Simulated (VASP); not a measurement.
# RaH2 in VASP: a series of runs, part 2 of 2

VASP 6.6.1.

**4. Relaxation of shape and atoms at fixed volume, PBE (24.26 Å³/atom)**

This run uses another cell than the first one, of 24.26 Å³/atom.

Contents of INCAR:

```
PREC = Accurate ; ENCUT = 500
EDIFF = 1E-7 ; ISMEAR = 0
SIGMA = 0.05 ; LREAL = False
LASPH = True ; NELM = 120
ALGO = Normal ; ISIF = 4
LWAVE = False ; LCHARG = False
GGA = PE ; IBRION = 2
NSW = 60 ; EDIFFG = -0.01
GGA_COMPAT = False ; NELMIN = 4
```

Contents of KPOINTS:

```
regular mesh
0
Gamma
  6 6 6
```

Contents of POSCAR:

```
RaH2
1.0
   -2.3447322884      2.3447322884      3.3097029560
    2.3447322884     -2.3447322884      3.3097029560
    2.3447322884      2.3447322884     -3.3097029560
Ra H
1 2
Direct
    0.0000000000      0.0000000000      0.0000000000
    0.7500000000      0.2500000000      0.5000000000
    0.2500000000      0.7500000000      0.5000000000
```

Launch:

```bash
$ cat potpaw_PBE.64/Ra_sv/POTCAR potpaw_PBE.64/H/POTCAR > POTCAR
$ mpirun -np 1 vasp_std > vasp.out
```

It took 83 s on 1 thread of Intel Xeon 8259CL, shared host; peak memory 0.22 GiB.

Results (log left out):

```
Free energy             : -9.2356 eV
Pressure after relaxing : -0.9 GPa
Band gap on the k mesh  : 1.65 eV (least direct gap 1.98 eV)
```

Final structure:
```
Ra H
1.0
    -2.34473    2.34473    3.30970
     2.34473   -2.34473    3.30970
     2.34473    2.34473   -3.30970
Ra H
1 2
Direct
  0.00000 0.00000 0.00000
  0.75000 0.25000 0.50000
  0.25000 0.75000 0.50000
```

Levels at points of the mesh, in eV from the valence-band top:
| k point | band 2 | band 3 | band 4 | band 5 | band 6 | band 7 | band 8 | band 9 | band 10 |
| --- | --- | --- | --- | --- | --- | --- | --- | --- | --- |
| (0.00, 0.00, 0.00) | -10.04 | -10.03 | -10.03 | -3.23 | 0.00 | 4.00 | 4.00 | 4.01 | 6.10 |
| (0.50, 0.00, 0.00) | -10.64 | -10.10 | -10.10 | -2.04 | -0.30 | 4.03 | 4.04 | 5.06 | 6.76 |
| (0.50, 0.50, 0.00) | -10.64 | -10.22 | -10.22 | -1.51 | -0.34 | 1.64 | 6.74 | 6.75 | 7.56 |
| (0.50, 0.50, 0.50) | -10.64 | -10.22 | -10.22 | -1.52 | -0.33 | 1.65 | 6.74 | 6.74 | 7.56 |

Caveat: spin-orbit coupling is left out, which moves the levels of the heavy elements. A k mesh can miss the band edges.

**5. Single point, PBE**

This run uses another cell than the first one, of 22.97 Å³/atom.

Contents of INCAR:

```
SYSTEM = RaH2
PREC     = Accurate       ! precision mode
ENCUT    = 500            ! plane-wave cutoff, eV
EDIFF    = 1E-6           ! SCF threshold, eV
ISMEAR   = 0              ! smearing method
SIGMA    = 0.05           ! smearing width, eV
LREAL    = .FALSE.        ! projectors in reciprocal space
LASPH    = .TRUE.         ! aspherical terms in the spheres
NELM     = 120            ! most SCF steps
ALGO     = Normal         ! electronic algorithm
ISIF     = 2              ! what is computed and relaxed
LWAVE    = .FALSE.        ! write WAVECAR
LCHARG   = .FALSE.        ! write CHGCAR
GGA      = PE             ! functional
NBANDS   = 13             ! bands
GGA_COMPAT= .FALSE.
```

Contents of KPOINTS:

```
regular mesh
0
G
  8 8 8
  0 0 0
```

Contents of POSCAR:

```
RaH2
1.0
   -2.2716619490      2.3180223969      3.2720006532
    2.2716619490     -2.3180223969      3.2720006532
    2.2716619490      2.3180223969     -3.2720006532
Ra H
1 2
Direct
    0.0000000000      0.0000000000      0.0000000000
    0.7500000000      0.2500000000      0.5000000000
    0.2500000000      0.7500000000      0.5000000000
```

Potentials or basis: VASP PAW PBE potentials, release 64 (Ra_sv, H).

Launch:

```bash
$ cat potpaw_PBE.64/Ra_sv/POTCAR potpaw_PBE.64/H/POTCAR > POTCAR
$ mpirun -np 1 vasp_std > vasp.out
```

OUTCAR:

```text
SYSTEM = RaH2
   PREC = Accurate
   ENCUT = 500
   EDIFF = 1E-6
   ISMEAR = 0
   LREAL = .FALSE.
   LASPH = .TRUE.
   NELM = 120
   ISIF = 2
   GGA = PE

 ion  position               nearest neighbor table
   1  0.000  0.000  0.000-
   2  0.750  0.250  0.500-
   3  0.250  0.750  0.500-

  LATTYP: Found a body centered orthorhombic cell.
 ALAT       =     4.5433238980
 B/A-ratio  =     1.0204081632
 C/A-ratio  =     1.4403554431

  Lattice vectors:

 A1 = (  -2.2716619490,   2.3180223969,   3.2720006532)
 A2 = (   2.2716619490,  -2.3180223969,   3.2720006532)
 A3 = (   2.2716619490,   2.3180223969,  -3.2720006532)

Analysis of symmetry for initial positions (statically):
=====================================================================
 Subroutine PRICEL returns:
 Original cell was already a primitive cell.

 Routine SETGRP: Setting up the symmetry group for a
 body centered orthorhombic supercell.

 Subroutine GETGRP returns: Found  8 space group operations
 (whereof  8 operations were pure point group operations)
 out of a pool of  8 trial point group operations.

[... 179 lines left out ...]
      6       0.8971      2.00000
      7       4.9040      0.00000
      8       4.9404      0.00000
      9       5.0784      0.00000
     10       7.1635      0.00000
     11       7.2523      0.00000
     12       8.6096      0.00000
     13       8.9288      0.00000
[... 354 lines left out ...]
  band No.  band energies     occupation
      1     -27.4064      2.00000
      2      -9.5445      2.00000
      3      -9.3171      2.00000
      4      -9.0834      2.00000
      5      -0.5400      2.00000
      6       0.2716      2.00000
      7       3.8712      0.00000
      8       5.8077      0.00000
      9       6.3544      0.00000
     10       7.3277      0.00000
     11       8.4249      0.00000
     12       9.8378      0.00000
     13      10.2224      0.00000

 [... further k-points ...]

------------------------ aborting loop because EDIFF is reached ----------------------------------------

  FORCE on cell =-STRESS in cart. coord.  units (eV):
  Direction    XX          YY          ZZ          XY          YZ          ZX
  --------------------------------------------------------------------------------------
  -------------------------------------------------------------------------------------
  Total        0.4339810      0.0276896      0.1311089      0.0000000      0.0000000      0.0000000
  in kB       10.0889635      0.6437130      3.0479511      0.0000000      0.0000000      0.0000000
  external PRESSURE =       4.5935426 kB  Pullay stress =       0.0000000 kB

 VOLUME and BASIS-vectors are now :
 -----------------------------------------------------------------------------
  energy-cutoff  :      500.00
  volume of cell :       68.92
      direct lattice vectors                 reciprocal lattice vectors
    -2.271661949  2.318022397  3.272000653     0.000000000  0.215701108  0.152811705
     2.271661949 -2.318022397  3.272000653     0.220103172  0.000000000  0.152811705
     2.271661949  2.318022397 -3.272000653     0.220103172  0.215701108  0.000000000

 POSITION                                       TOTAL-FORCE (eV/Angst)
 -----------------------------------------------------------------------------------
      0.00000      0.00000      0.00000        -0.000000     -0.000000      0.000000
      0.00000      2.31802      1.63600        -0.000000      0.000000     -0.033848
      2.27166      0.00000      1.63600         0.000000     -0.000000      0.033848
 -----------------------------------------------------------------------------------
    total drift:                               -0.000000      0.000000      0.000000

  FREE ENERGIE OF THE ION-ELECTRON SYSTEM (eV)
  ---------------------------------------------------
  free  energy   TOTEN  =        -9.2377556968 eV

  energy  without entropy=       -9.2377556968  energy(sigma->0) =       -9.23775570
```

OSZICAR:

```text
N       E                     dE             d eps       ncg     rms          rms(c)
DAV:   1     0.680113097109E+02    0.68011E+02   -0.44473E+03  2470   0.735E+02
[... 10 lines left out ...]
DAV:  12    -0.923817483910E+01   -0.17759E-03   -0.22529E-04  3170   0.660E-02    0.379E+00
DAV:  13    -0.923811087343E+01    0.63966E-04   -0.36365E-05  3085   0.327E-02    0.339E+00
DAV:  14    -0.923801402507E+01    0.96848E-04   -0.46107E-05  3120   0.331E-02    0.301E+00
DAV:  15    -0.923788427840E+01    0.12975E-03   -0.85708E-05  3161   0.478E-02    0.211E+00
DAV:  16    -0.923778509518E+01    0.99183E-04   -0.13899E-04  3954   0.567E-02    0.995E-01
DAV:  17    -0.923775975758E+01    0.25338E-04   -0.38910E-05  3328   0.340E-02    0.354E-01
DAV:  18    -0.923775568532E+01    0.40723E-05   -0.14598E-05  4524   0.183E-02    0.111E-01
DAV:  19    -0.923775569682E+01   -0.11498E-07   -0.87760E-07  3097   0.540E-03
   1 F= -.92377557E+01 E0= -.92377557E+01  d E =-.818838E-15
```

stdout:

```text
POSCAR found type information on POSCAR RaH
 POSCAR found :  2 types and       3 ions
 scaLAPACK will be used
 LDA part: xc-table for (Slater+PW92), standard interpolation
 POSCAR, INCAR and KPOINTS ok, starting setup
 FFT: planning ... GRIDC
 FFT: planning ... GRID_SOFT
 FFT: planning ... GRID
 WAVECAR not read
 entering main loop
```

Wall time 3.8 min (1 thread of Intel Xeon 8259CL, shared host); peak memory 0.28 GiB.

Results:

| Property | Result |
| --- | --- |
| Free energy | -9.2378 eV |
| Pressure | 0.5 GPa |
| Largest force | 0.034 eV/Å |
| Band gap on the k mesh | 1.60 eV (least direct gap 1.80 eV) |

Forces in eV/Å, atoms in the order of the input:
```
Ra   0.000  0.000  0.000
H    0.000  0.000 -0.034
H    0.000  0.000  0.034
```

Stress tensor (GPa, compression positive):
```
1.01 0.00 0.00
0.00 0.06 0.00
0.00 0.00 0.30
```

Levels at points of the mesh, in eV from the valence-band top:
| k point | band 4 | band 5 | band 6 | band 7 | band 8 | band 9 |
| --- | --- | --- | --- | --- | --- | --- |
| (0.00, 0.00, 0.00) | -9.84 | -3.32 | 0.00 | 4.01 | 4.04 | 4.18 |
| (0.50, 0.00, 0.00) | -9.92 | -2.12 | -0.21 | 4.03 | 4.22 | 5.15 |
| (0.00, 0.50, 0.00) | -9.94 | -2.12 | -0.16 | 4.05 | 4.11 | 5.15 |
| (0.50, 0.50, 0.00) | -10.07 | -1.61 | -0.19 | 1.62 | 6.91 | 6.97 |
| (0.50, 0.50, 0.50) | -10.05 | -1.58 | -0.21 | 1.60 | 6.88 | 7.05 |

Caveat: spin-orbit coupling is left out, which moves the levels of the heavy elements.

**6. Summary**

```csv
task,cell,k mesh,gap on the mesh (eV),pressure (GPa)
single point,"a = 4.737 Å, angles 119.9, 119.9, 90.1°, 3 atoms",8 × 8 × 8,1.64,-0.6
single point,"a = 4.781 Å, angles 119.9, 119.9, 90.1°, 3 atoms",8 × 8 × 8,1.68,-2.1
relaxation of shape and atoms at fixed volume,"relaxed from a = 4.685 Å, angles 119.9, 119.9, 90.1°, 3 atoms",6 × 6 × 6,1.65,-0.9
single point,"a = 4.609 Å, angles 120.9, 119.6, 89.5°, 3 atoms",8 × 8 × 8,1.60,0.5
```

Alike in all rows: level PBE; potentials or basis VASP PAW PBE potentials, release 64 (Ra_sv, H); no spin polarisation; cutoff (eV) 500; smearing gaussian 0.05 eV.

Caveats: spin-orbit coupling is left out, which moves the levels of the heavy elements.

Absolute energies hang on the potentials; compare differences alone.
